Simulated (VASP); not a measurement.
# YLu2F (P6/mmm) in VASP: single point with PBE

Aim: the single point of YLu2F with PBE.

Program: VASP 6.6.1. These are calculated values, not measurements. Logs are shortened: lines on timing, memory, paths and dates and some standing lists are left out, and cuts for length are marked.

## 1. The cell of the first run

It takes space group P6/mmm (No. 191, hexagonal). The conventional cell has a = 4.830 Å, b = 4.830 Å, c = 4.475 Å, α = 90.00°, β = 90.00°, γ = 120.00°. Y (site symmetry 6/mmm) has 2 F at 2.24 Å and 6 Lu at 2.79 Å within 3.0 Å. Lu (site symmetry -6m2) has 3 Lu at 2.79 Å and 3 Y at 2.79 Å and 6 F at 3.58 Å within 3.7 Å. Within 3.0 Å of F (site symmetry 6/mmm) lie 2 Y at 2.24 Å.

The cell was generated, and may not be a known phase.

## 2. Single point, PBE

INCAR reads:

```
PREC = Accurate
ENCUT = 520
EDIFF = 1E-6
ISMEAR = 0
SIGMA = 0.1
LREAL = F
LASPH = T
NELM = 60
ALGO = Normal
ISIF = 2
LWAVE = F
LCHARG = T
GGA = PE
LELF = T
LVHAR = T
NBANDS = 42
```

KPOINTS reads:

```
Automatic mesh
0
Gamma
  6 6 4
```

POSCAR reads:

```
YLu2F
1.0
    4.8295369900      0.0000000000      0.0000000000
   -2.4147685000      4.1825017200      0.0000000000
    0.0000000000      0.0000000000      4.4749644400
Y Lu F
1 2 1
Direct
    0.0000000000      0.0000000000      0.5000000000
    0.3333333300      0.6666666700      0.5000000000
    0.6666666700      0.3333333300      0.5000000000
    0.0000000000      0.0000000000      0.0000000000
```

Potentials or basis: VASP PAW PBE potentials, release 64 (Y_sv, Lu, F).

The run is started by

```console
cat potpaw_PBE.64/Y_sv/POTCAR potpaw_PBE.64/Lu/POTCAR potpaw_PBE.64/F/POTCAR > POTCAR
mpirun -np 1 vasp_std > vasp.out
```

OUTCAR:

```text
PREC = Accurate
   ENCUT = 520
   EDIFF = 1E-6
   ISMEAR = 0
   LREAL = F
   LASPH = T
   NELM = 60
   ISIF = 2
   GGA = PE

 ion  position               nearest neighbor table
   1  0.000  0.000  0.500-   4 2.24   4 2.24   2 2.79   3 2.79   3 2.79   2 2.79   3 2.79   2 2.79

   2  0.333  0.667  0.500-   3 2.79   3 2.79   1 2.79   1 2.79   1 2.79   3 2.79
   3  0.667  0.333  0.500-   2 2.79   2 2.79   1 2.79   1 2.79   1 2.79   2 2.79
   4  0.000  0.000  0.000-   1 2.24   1 2.24

  LATTYP: Found a hexagonal cell.
 ALAT       =     4.8295369900
 C/A-ratio  =     0.9265824963

  Lattice vectors:

 A1 = (   4.8295369900,   0.0000000000,   0.0000000000)
 A2 = (  -2.4147685000,   4.1825017200,   0.0000000000)
 A3 = (   0.0000000000,   0.0000000000,   4.4749644400)

Analysis of symmetry for initial positions (statically):
=====================================================================
 Subroutine PRICEL returns:
 Original cell was already a primitive cell.

 Routine SETGRP: Setting up the symmetry group for a
 hexagonal supercell.

 Subroutine GETGRP returns: Found 24 space group operations
 (whereof 24 operations were pure point group operations)
 out of a pool of 24 trial point group operations.

The static configuration has the point symmetry D_6h.

Analysis of symmetry for dynamics (positions and initial velocities):
=====================================================================
 Subroutine PRICEL returns:
 Original cell was already a primitive cell.

 Routine SETGRP: Setting up the symmetry group for a
 hexagonal supercell.

 Subroutine GETGRP returns: Found 24 space group operations
 (whereof 24 operations were pure point group operations)
 out of a pool of 24 trial point group operations.

The dynamic configuration has the point symmetry D_6h.

 Subroutine INISYM returns: Found 24 space group operations
 (whereof 24 operations are pure point group operations),
 and found     1 'primitive' translations

----------------------------------------------------------------------------------------

                                     Primitive cell

  volume of cell :      90.3923

  direct lattice vectors                    reciprocal lattice vectors
     4.829536990  0.000000000  0.000000000     0.207059186  0.119545677  0.000000000
    -2.414768500  4.182501720  0.000000000     0.000000000  0.239091354  0.000000000
     0.000000000  0.000000000  4.474964440     0.000000000  0.000000000  0.223465463

  length of vectors
     4.829536990  4.829536991  4.474964440     0.239091354  0.239091354  0.223465463

  position of ions in fractional coordinates (direct lattice)
     0.000000000  0.000000000  0.500000000
     0.333333330  0.666666670  0.500000000
     0.666666670  0.333333330  0.500000000
     0.000000000  0.000000000  0.000000000

  ion indices of the primitive-cell ions
   primitive index   ion index
                 1           1
                 2           2
                 3           3
                 4           4

----------------------------------------------------------------------------------------

 KPOINTS: Automatic mesh

Automatic generation of k-mesh.
 Grid dimensions read from file:
 generate k-points for:    6    6    4

 Generating k-lattice:

  Cartesian coordinates                     Fractional coordinates (reciprocal lattice)
     0.034509864  0.019924280  0.000000000     0.166666667  0.000000000  0.000000000
     0.000000000  0.039848559  0.000000000     0.000000000  0.166666667  0.000000000
     0.000000000  0.000000000  0.055866366     0.000000000  0.000000000  0.250000000

  Length of vectors
     0.039848559  0.039848559  0.055866366

  Shift w.r.t. Gamma in fractional coordinates (k-lattice)
     0.000000000  0.000000000  0.000000000

 Subroutine IBZKPT returns following result:
 ===========================================

 Found     21 irreducible k-points:

 Following reciprocal coordinates:
            Coordinates               Weight
  0.000000  0.000000  0.000000      1.000000
  0.166667 -0.000000  0.000000      6.000000
  0.333333  0.000000  0.000000      6.000000
  0.500000  0.000000  0.000000      3.000000
  0.166667  0.166667  0.000000      6.000000
  0.333333  0.166667  0.000000     12.000000
[... 13 lines left out ...]
  0.333333  0.166667  0.500000     12.000000
  0.333333  0.333333  0.500000      2.000000
   k-points           NKPTS =     21   k-points in BZ     NKDIM =     21   number of bands    NBANDS=     42
   number of dos      NEDOS =    301   number of ions     NIONS =      4
   total plane-waves  NPLWV =  46656
   dimension x,y,z NGX =    36 NGY =   36 NGZ =   36
   dimension x,y,z NGXF=    72 NGYF=   72 NGZF=   72
   ions per type =               1   2   1
   NGX,Y,Z   is equivalent  to a cutoff of  12.39, 12.39, 13.37 a.u.
   NGXF,Y,Z  is equivalent  to a cutoff of  24.78, 24.78, 26.75 a.u.
 SYSTEM =  unknown system
   PREC   = accura    normal or accurate (medium, high low for compatibility)
   ISTART =      0    job   : 0-new  1-cont  2-samecut
   ICHARG =      2    charge: 1-file 2-atom 10-const
   ISPIN  =      1    spin polarized calculation?
   LNONCOLLINEAR =      F non collinear calculations
   LSORBIT =      F    spin-orbit coupling
   LASPH  =      T    aspherical Exc in radial PAW
   ENCUT  =  520.0 eV  38.22 Ry    6.18 a.u.   8.98  8.98  8.32*2*pi/ulx,y,z
   NELM   =     60;   NELMIN=  2; NELMDL= -5     # of ELM steps
   EDIFF  = 0.1E-05   stopping-criterion for ELM
   LREAL  =      F    real-space projection
   EDIFFG = 0.1E-04   stopping-criterion for IOM
   NSW    =      0    number of steps for IOM
   IBRION =     -1    ionic relax: 0-MD 1-quasi-New 2-CG
   NFREE  =      0    steps in history (QN), initial steepest desc. (CG)
   ISIF   =      2    stress and relaxation
   ISYM   =      2    0-nonsym 1-usesym 2-fastsym
   POTIM  = 0.5000    time-step for ionic-motion
   TEBEG  =    0.0;   TEEND  =   0.0 temperature during run
   PSTRESS=    0.0 pullay stress
   NELECT =      68.0000    total number of electrons
   NUPDOWN=      -1.0000    fix difference up-down
   EMIN   =  10.00;   EMAX   =-10.00  energy-range for DOS
   EFERMI =   0.00;   METHOD = LEGACY
   ISMEAR =     0;   SIGMA  =   0.10  broadening in eV -4-tet -1-fermi 0-gaus
   EFERMI_NEDOS =   21; number of points for ismear=-14 and -15
   IALGO  =     38    algorithm
   IMIX   =      4    mixing-type and parameters
     AMIX     =   0.40;   BMIX     =  1.00
     AMIX_MAG =   1.60;   BMIX_MAG =  1.00
  volume/ion in A,a.u.               =      22.60       152.50
  Fermi-wavevector in a.u.,A,eV,Ry     =   1.488906  2.813625 30.161970  2.216842
  Thomas-Fermi vector in A             =   2.601882
   LORBIT       =      0    0 simple, 1 ext, 2 COOP (PROOUT), +10 PAW based schemes
   GGA     = PE    functional components
   LHFCALC =     F    Hartree Fock is set to
   AEXX    =    0.0000 exact exchange contribution
   IVDW    =     0    specifies the selected vdW correction
   LEPSILON=     F    determine dielectric tensor
   LRPA    =     F    only Hartree local field effects (RPA)
 non-spin polarized calculation
 Gauss-broadening in eV      SIGMA  =   0.10
  energy-cutoff  :      520.00
  volume of cell :       90.39
 maximum number of plane-waves:      2469
 NGX is ok and might be reduce to    36

 number of electron      68.0000008 magnetization

 Free energy of the ion-electron system (eV)
  ---------------------------------------------------
  ext. energy  EPLUGINS =         0.00000000
  ---------------------------------------------------
  free energy    TOTEN  =       -14.64445879 eV

  energy without entropy =      -14.60711662  energy(sigma->0) =      -14.62578771

 E-fermi :   2.7196     XC(G=0): -10.2679

 val. band max:        2.6940911856   @ k =   0.1667   0.1667   0.0000
 cond. band min:       2.7348023898   @ k =   0.3333   0.1667   0.2500
 fundamental gap:      0.0407112042
 Fermi energy:         2.7195587631

 k-point     1 :       0.0000    0.0000    0.0000
  band No.  band energies     occupation
      1     -53.4498      2.00000
      2     -53.2324      2.00000
      3     -39.2630      2.00000
      4     -24.7863      2.00000
      5     -24.7863      2.00000
      6     -24.2019      2.00000
[... 34 lines left out ...]
     41       5.5556      0.00000
     42       5.5557      0.00000

 k-point     2 :       0.1667   -0.0000    0.0000
  band No.  band energies     occupation
      1     -53.4370      2.00000
      2     -53.2453      2.00000
      3     -39.2667      2.00000
      4     -24.8621      2.00000
      5     -24.7750      2.00000
      6     -24.1805      2.00000
[... 34 lines left out ...]
     41       5.6198      0.00000
     42       5.8134      0.00000

 k-point     3 :       0.3333    0.0000    0.0000
  band No.  band energies     occupation
      1     -53.4038      2.00000
      2     -53.2786      2.00000
      3     -39.2741      2.00000
      4     -24.9858      2.00000
      5     -24.6510      2.00000
      6     -24.1262      2.00000
[... 34 lines left out ...]
     41       6.7074      0.00000
     42       6.8404      0.00000

 k-point     4 :       0.5000    0.0000    0.0000
  band No.  band energies     occupation
      1     -53.3773      2.00000
      2     -53.3052      2.00000
      3     -39.2779      2.00000
      4     -25.0387      2.00000
      5     -24.4976      2.00000
      6     -24.0829      2.00000
[... 709 lines left out ...]
     41       6.1328      0.00000
     42       6.3678      0.00000

 k-point    20 :       0.3333    0.1667    0.5000
  band No.  band energies     occupation
      1     -53.3772      2.00000
      2     -53.3050      2.00000
      3     -39.2718      2.00000
      4     -24.9596      2.00000
      5     -24.5578      2.00000
      6     -24.0997      2.00000
[... 34 lines left out ...]
     41       7.1689      0.00000
     42       7.5296      0.00000

 k-point    21 :       0.3333    0.3333    0.5000
  band No.  band energies     occupation
      1     -53.3411      2.00000
      2     -53.3411      2.00000
      3     -39.2738      2.00000
      4     -24.9001      2.00000
      5     -24.3511      2.00000
      6     -24.3511      2.00000
[... 34 lines left out ...]
     41       7.0927      0.00000
     42       7.3166      0.00000

------------------------ aborting loop because EDIFF is reached ----------------------------------------

  FORCE on cell =-STRESS in cart. coord.  units (eV):
  Direction    XX          YY          ZZ          XY          YZ          ZX
  --------------------------------------------------------------------------------------
  -------------------------------------------------------------------------------------
  Total       19.7064721     19.7064720     -1.7100911     -0.0000000      0.0000000      0.0000000
  in kB      349.2916879    349.2916876    -30.3108846     -0.0000004      0.0000000      0.0000000
  external PRESSURE =     222.7574969 kB  Pullay stress =       0.0000000 kB

 VOLUME and BASIS-vectors are now :
 -----------------------------------------------------------------------------
  energy-cutoff  :      520.00
  volume of cell :       90.39
      direct lattice vectors                 reciprocal lattice vectors
     4.829536990  0.000000000  0.000000000     0.207059186  0.119545677  0.000000000
    -2.414768500  4.182501720  0.000000000     0.000000000  0.239091354  0.000000000
     0.000000000  0.000000000  4.474964440     0.000000000  0.000000000  0.223465463

 POSITION                                       TOTAL-FORCE (eV/Angst)
 -----------------------------------------------------------------------------------
      0.00000      0.00000      2.23748        -0.000000      0.000000      0.000000
     -0.00000      2.78833      2.23748         0.000000      0.000000      0.000000
      2.41477      1.39417      2.23748        -0.000000      0.000000     -0.000000
      0.00000      0.00000      0.00000        -0.000000      0.000000      0.000000
 -----------------------------------------------------------------------------------
    total drift:                               -0.000000      0.000000      0.000000

  FREE ENERGIE OF THE ION-ELECTRON SYSTEM (eV)
  ---------------------------------------------------
  free  energy   TOTEN  =       -14.6444587908 eV

  energy  without entropy=      -14.6071166218  energy(sigma->0) =      -14.62578771
```

It took 88 s on 1 thread of Intel Xeon (Emerald Rapids), shared host; peak memory 0.26 GiB.

What came out:

| Property | Result |
| --- | --- |
| Free energy | -14.6445 eV |
| Pressure | 22.3 GPa |
| Band gap on the k mesh | zero (bands 34 and 35 overlap by 1.36 eV) |

Caveat: the stress differs along the axes, from -3 to 35 GPa; spin-orbit coupling is left out, which moves the levels of the heavy elements.

The gap in the log of VASP goes by the Fermi energy; the results here count the filled bands.